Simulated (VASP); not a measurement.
# ZnSe: single point with PBE+D3(BJ)

System: ZnSe, a slab with vacuum.

```
Zn Se
1.0
     4.07300    0.00000    0.00000
    -2.03650    3.52732    0.00000
     0.00000    0.00000   28.00000
Zn Se
1 1
Direct
  0.33333 0.66667 0.50511
  0.66667 0.33333 0.49489
```

```yaml
Program: VASP 6.6.1
Task: single point
Functional: PBE
Dispersion: D3(BJ)
Potentials_or_basis: VASP PAW PBE potentials, release 64 (Zn, Se)
Cutoff: 400 eV
k_mesh: 9 × 9 × 1
Occupations: gaussian, width 0.02 eV
Spin: no spin polarisation
```

The largest force is 0.015 eV/Å. The band gap on the k mesh is 1.87 eV and the dispersion energy per atom is -0.135 eV.

Forces on the atoms (eV/Å):
```
Zn   0.000  0.000 -0.015
Se   0.000  0.000  0.015
```

Levels at points of the mesh, in eV from the valence-band top:
```
           k point  band 6  band 7  band 8  band 9  band 10  band 11  band 12  band 13
(0.00, 0.00, 0.00)   -5.82   -1.51    0.00    0.00     1.87     4.92     5.72     5.79
```

It took 120 s on 1 thread of Intel Xeon 8481C, on a shared host, peak memory 0.41 GiB.
